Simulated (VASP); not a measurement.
The system is Rh.

```
Rh
1.0
     2.73098    0.00000    0.00000
    -1.36549    2.36510    0.00000
     0.00000    0.00000    4.42849
Rh
2
Direct
  0.66667 0.33333 0.75000
  0.33333 0.66667 0.25000
```

This isn't the form of Rh at room conditions, which is fcc.

Base run:

| Quantity | Value |
| --- | --- |
| Program | VASP 6.6.1 |
| Functional | r2SCAN |
| Potentials or basis | VASP PAW PBE potentials, release 64 (Rh_pv) |
| Cutoff | 550 eV |
| k mesh | 12 × 12 × 6 |
| Occupations | methfessel-paxton, width 0.15 eV |
| Spin | no spin polarisation |

Its results: band gap on the k mesh zero (bands 15 and 16 overlap by 2.31 eV); pressure -8.9 GPa.

Question: The run is repeated on the same cell with these changes: k mesh from 12 × 12 × 6 to 7 × 7 × 4. What comes out?

Answer: Band gap on the k mesh zero (bands 15 and 16 overlap by 2.02 eV); pressure -9.7 GPa.

Caveats: some runs use coarse meshes; the PAW data sets were made with another functional, which shifts forces and pressure a little; the cell stands under tension (at least some runs).

Time and hardware: of two timed runs behind this (r2SCAN single point; inputs of 2 atoms), the shorter took 1.8 min of wall time and the longer 3.4 min, on one MPI rank of Intel Xeon 8259CL. Launch command: `mpirun -np 1 vasp_std > vasp.out`. The hosts were shared with other jobs, which can slow a run.
